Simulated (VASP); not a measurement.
# Co (Fd-3m) in VASP: further runs, part 2 of 2

VASP 6.6.1.

## Step 3: Single point, PBE (volume scaled by 0.88)

INCAR reads:

```
  ALGO = Normal
  EDIFF = 1E-6
  ENCUT = 520
  GGA = PE
  ISIF = 2
  ISMEAR = -1
  LASPH = True
  LCHARG = False
  LREAL = False
  LWAVE = False
  NBANDS = 16
  NELM = 80
  PREC = Accurate
  SIGMA = 0.1
```

KPOINTS reads:

```
k-points
0
Gamma
  12 12 12
```

POSCAR reads:

```
Co
1.0
    0.0000000000      2.3598975712      2.3598975712
    2.3598975712      0.0000000000      2.3598975712
    2.3598975712      2.3598975712      0.0000000000
Co
2
Direct
    0.1250000000      0.1250000000      0.1250000000
    0.8750000000      0.8750000000      0.8750000000
```

Potentials or basis: VASP PAW PBE potentials, release 64 (Co).

The run is started by

```sh
> cat potpaw_PBE.64/Co/POTCAR > POTCAR
> mpirun -np 1 vasp_std > vasp.out
```

It took 21 s on 1 thread of Intel Xeon 6975P-C, shared host; peak memory 0.17 GiB.

It converged, with:

```
Free energy            : -11.2786 eV
Pressure               : 19.9 GPa
Band gap on the k mesh : zero (band 9 reaches 8.42 eV, above the bottom of band 10 at 7.54 eV)
```

Levels at points of the mesh, in eV from the Fermi level:
| k point | band 6 | band 7 | band 8 | band 9 | band 10 | band 11 | band 12 | band 13 |
| --- | --- | --- | --- | --- | --- | --- | --- | --- |
| (0.00, 0.00, 0.00) | -3.31 | -1.23 | -1.23 | -1.23 | 0.37 | 0.37 | 14.53 | 14.53 |
| (0.50, 0.00, 0.00) | -3.34 | -1.74 | -0.67 | -0.67 | 0.12 | 0.12 | 1.76 | 10.75 |
| (0.50, 0.50, 0.00) | -2.17 | -1.57 | -1.57 | 0.31 | 0.31 | 2.10 | 2.10 | 5.23 |

Caveat: the run has no spin polarisation. Spin polarisation is off, so any magnetic state and its effect on volume and gap are missing.

## Step 4: Single point, PBE (volume scaled by 0.92)

INCAR reads:

```
SYSTEM = Co
PREC = Accurate
ENCUT = 520
EDIFF = 1E-6
ISMEAR = -1
SIGMA = 0.1
LREAL = .FALSE.
LASPH = .TRUE.
NELM = 100
ALGO = Normal
ISIF = 2
LWAVE = .FALSE.
LCHARG = .FALSE.
GGA = PE
NBANDS = 16
```

KPOINTS reads:

```
regular mesh
0
G
  12 12 12
  0 0 0
```

POSCAR reads:

```
Co
1.0
    0.0000000000      2.3951251166      2.3951251166
    2.3951251166      0.0000000000      2.3951251166
    2.3951251166      2.3951251166      0.0000000000
Co
2
Direct
    0.1250000000      0.1250000000      0.1250000000
    0.8750000000      0.8750000000      0.8750000000
```

Potentials or basis: VASP PAW PBE potentials, release 64 (Co).

The run is started by

```sh
> cat potpaw_PBE.64/Co/POTCAR > POTCAR
> mpirun -np 1 vasp_std > vasp.out
```

OUTCAR:

```text
SYSTEM = Co
   PREC = Accurate
   ENCUT = 520
   EDIFF = 1E-6
   ISMEAR = -1
   LREAL = .FALSE.
   LASPH = .TRUE.
   NELM = 100
   ISIF = 2
   GGA = PE

 ion  position               nearest neighbor table
   1  0.125  0.125  0.125-   2 2.07   2 2.07   2 2.07   2 2.07
   2  0.875  0.875  0.875-   1 2.07   1 2.07   1 2.07   1 2.07

  LATTYP: Found a face centered cubic cell.
 ALAT       =     4.7902502332

  Lattice vectors:

 A1 = (   0.0000000000,   2.3951251166,   2.3951251166)
 A2 = (   2.3951251166,   0.0000000000,   2.3951251166)
 A3 = (   2.3951251166,   2.3951251166,   0.0000000000)

Analysis of symmetry for initial positions (statically):
=====================================================================
 Subroutine PRICEL returns:
 Original cell was already a primitive cell.

 Routine SETGRP: Setting up the symmetry group for a
 face centered cubic supercell.

 Subroutine GETGRP returns: Found 48 space group operations
 (whereof 12 operations were pure point group operations)
 out of a pool of 48 trial point group operations.
[... 158 lines left out ...]
  ---------------------------------------------------
  ext. energy  EPLUGINS =         0.00000000
  ---------------------------------------------------
  free energy    TOTEN  =       -11.39393251 eV

  energy without entropy =      -11.26723688  energy(sigma->0) =      -11.33058470

 E-fermi :   7.2793     XC(G=0): -11.7712

 val. band max:        7.2786115977   @ k =   0.3333   0.1667   0.0833
 cond. band min:       7.3028020322   @ k =   0.5000   0.2500   0.0833
 fundamental gap:      0.0241904345
 Fermi energy:         7.2793007713

 k-point     1 :       0.0000    0.0000    0.0000
  band No.  band energies     occupation
      1      -0.0370      2.00000
      2       3.9193      2.00000
      3       3.9193      2.00000
      4       4.1407      2.00000
      5       4.1407      2.00000
      6       4.1407      2.00000
[... 433 lines left out ...]
      3       3.8443      2.00000
      4       4.0683      2.00000
      5       4.5981      2.00000
      6       4.6662      2.00000
[... 8 lines left out ...]
     15      19.2524      0.00000
     16      23.5640      0.00000

 [... further k-points ...]
[... 5 lines left out ...]
  --------------------------------------------------------------------------------------
  -------------------------------------------------------------------------------------
  Total        1.9474512      1.9474512      1.9474512      0.0000000     -0.0000000     -0.0000000
  in kB      113.5435755    113.5435755    113.5435755      0.0000000     -0.0000000     -0.0000000
  external PRESSURE =     113.5435755 kB  Pullay stress =       0.0000000 kB

 VOLUME and BASIS-vectors are now :
 -----------------------------------------------------------------------------
  energy-cutoff  :      520.00
  volume of cell :       27.48
      direct lattice vectors                 reciprocal lattice vectors
     0.000000000  2.395125117  2.395125117    -0.208757362  0.208757362  0.208757362
     2.395125117  0.000000000  2.395125117     0.208757362 -0.208757362  0.208757362
     2.395125117  2.395125117  0.000000000     0.208757362  0.208757362 -0.208757362

 POSITION                                       TOTAL-FORCE (eV/Angst)
 -----------------------------------------------------------------------------------
      0.59878      0.59878      0.59878        -0.000000     -0.000000     -0.000000
      4.19147      4.19147      4.19147         0.000000      0.000000      0.000000
 -----------------------------------------------------------------------------------
    total drift:                                0.000000      0.000000     -0.000000

  FREE ENERGIE OF THE ION-ELECTRON SYSTEM (eV)
  ---------------------------------------------------
  free  energy   TOTEN  =       -11.3939325141 eV

  energy  without entropy=      -11.2672368801  energy(sigma->0) =      -11.33058470
```

It took 21 s on 1 thread of Intel Xeon 6975P-C, shared host; peak memory 0.17 GiB.

What came out:

```
Free energy            : -11.3939 eV
Pressure               : 11.4 GPa
Band gap on the k mesh : zero (band 9 reaches 7.81 eV, above the bottom of band 10 at 6.99 eV)
```

Levels at points of the mesh, in eV from the Fermi level:
```tsv
k point	band 6	band 7	band 8	band 9	band 10	band 11	band 12	band 13
(0.00, 0.00, 0.00)	-3.14	-1.16	-1.16	-1.16	0.34	0.34	14.09	14.09
(0.50, 0.00, 0.00)	-3.15	-1.64	-0.64	-0.64	0.11	0.11	1.65	10.38
(0.50, 0.50, 0.00)	-2.10	-1.47	-1.47	0.29	0.29	2.02	2.02	5.12
```

Caveat: the run has no spin polarisation. Spin polarisation is off, so any magnetic state and its effect on volume and gap are missing.

## Step 5: Single point, PBE (volume scaled by 0.96)

INCAR reads:

```
PREC = Accurate ; ENCUT = 520
EDIFF = 1E-7 ; ISMEAR = -1
SIGMA = 0.1 ; LREAL = False
LASPH = True ; NELM = 100
ALGO = Normal ; ISIF = 2
LWAVE = False ; LCHARG = False
GGA = PE ; NBANDS = 16
```

KPOINTS reads:

```
regular mesh
0
Gamma
  12 12 12
```

POSCAR reads:

```
Co
1.0
    0.0000000000      2.4293458131      2.4293458131
    2.4293458131      0.0000000000      2.4293458131
    2.4293458131      2.4293458131      0.0000000000
Co
2
Direct
    0.1250000000      0.1250000000      0.1250000000
    0.8750000000      0.8750000000      0.8750000000
```

The run is started by

```sh
> cat potpaw_PBE.64/Co/POTCAR > POTCAR
> mpirun -np 1 vasp_std > vasp.out
```

Run time: 24 s. Hardware: 1 thread of Intel Xeon 6975P-C, shared host; peak memory 0.17 GiB.

It converged, with:

```yaml
Free_energy: -11.4519 eV
Pressure: 4.5 GPa
Band_gap_on_the_k_mesh: zero (band 9 reaches 7.26 eV, above the bottom of band 10 at 6.48 eV)
```

Levels at points of the mesh, in eV from the Fermi level:
```
           k point  band 5  band 6  band 7  band 8  band 9  band 10  band 11  band 12  band 13  band 14
(0.00, 0.00, 0.00)   -2.98   -2.98   -1.09   -1.09   -1.09     0.31     0.31    13.66    13.66    13.66
(0.50, 0.00, 0.00)   -2.99   -2.99   -1.55   -0.61   -0.61     0.10     0.10     1.56    10.03    10.03
(0.50, 0.50, 0.00)   -2.04   -2.04   -1.39   -1.39    0.28     0.28     1.94     1.94     5.01     5.01
```

Caveat: the run has no spin polarisation. Spin polarisation is off, so any magnetic state and its effect on volume and gap are missing.

## Step 6: Summary

```csv
cell,k mesh,gap on the mesh (eV),pressure (GPa)
"a = 3.483 Å, angles 60.0°, 2 atoms",11 × 11 × 11,none,-0.9
"a = 3.337 Å, angles 60.0°, 2 atoms",12 × 12 × 12,none,19.9
"a = 3.387 Å, angles 60.0°, 2 atoms",12 × 12 × 12,none,11.4
"a = 3.436 Å, angles 60.0°, 2 atoms",12 × 12 × 12,none,4.5
```

Alike in all rows: task single point; level PBE; potentials or basis VASP PAW PBE potentials, release 64 (Co); no spin polarisation; cutoff (eV) 520; smearing fermi-dirac 0.1 eV.

Caveats: the run has no spin polarisation.

Absolute energies hang on the potentials; compare differences alone.
